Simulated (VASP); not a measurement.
Set up this calculation in VASP 6.6.1, as the native input.

| Property | Result |
| --- | --- |
| Task | single point |
| Functional | PBE |
| Potentials or basis | VASP PAW PBE potentials, release 64 (Ce, O) |
| Cutoff | 600 eV |
| k mesh | 6 × 6 × 6 |
| Occupations | fermi-dirac, width 0.02 eV |
| Spin | collinear spin, ferromagnetic start |
| Starting moments | [1.0, 0.0, 0.0] μB |
| Hubbard terms | Ce f U = 4.7 eV |
| Dipole correction | no |
| Further INCAR settings | ALGO = Normal; EDIFF = 1e-06; NBANDS = 23 |

The structure of CeO2 lies in POSCAR:

```
CeO2
1.0
    0.0000000000      2.6811500000      2.6811500000
    2.6811500000      0.0000000000      2.6811500000
    2.6811500000      2.6811500000      0.0000000000
Ce O
1 2
Direct
    0.0000000000      0.0000000000      0.0000000000
    0.2500000000      0.2500000000      0.2500000000
    0.7500000000      0.7500000000      0.7500000000
```

The input as run:

INCAR

```
PREC = Accurate ; ENCUT = 600
EDIFF = 1E-6 ; ISMEAR = -1
SIGMA = 0.02 ; LREAL = False
LASPH = True ; NELM = 200
ALGO = Normal ; ISIF = 2
LWAVE = False ; LCHARG = False
ISPIN = 2 ; MAGMOM = 1 0 0
LORBIT = 11 ; LMAXMIX = 6
LDAU = True ; LDAUTYPE = 2
LDAUL = 3 -1 ; LDAUU = 4.7 0
LDAUJ = 0 0 ; LDAUPRINT = 1
GGA = PE ; NBANDS = 23
GGA_COMPAT = False
```

KPOINTS

```
Automatic mesh
0
Gamma
  6 6 6
```

Potentials or basis: VASP PAW PBE potentials, release 64 (Ce, O).

Launch:

```console
$ cat potpaw_PBE.64/Ce/POTCAR potpaw_PBE.64/O/POTCAR > POTCAR
$ mpirun -np 1 vasp_std > vasp.out
```

It gave:

The pressure is 16.2 GPa. The band gap on the k mesh is 2.61 eV (least direct gap 2.77 eV). The net moment is 0.00 μB per cell and the valence electrons inside the program's atomic spheres are Ce 9.60; O 5.06.

Caveat: the magnetic or orbital state may not be the lowest; the cell stands under pressure; the moments typed at the start vanished in this run; spin-orbit coupling is left out, which moves the levels of the heavy elements.

Wall time 77 s on 1 thread of Intel(R) Xeon(R) Processor (Emerald Rapids), on a shared host, peak memory 0.21 GiB.
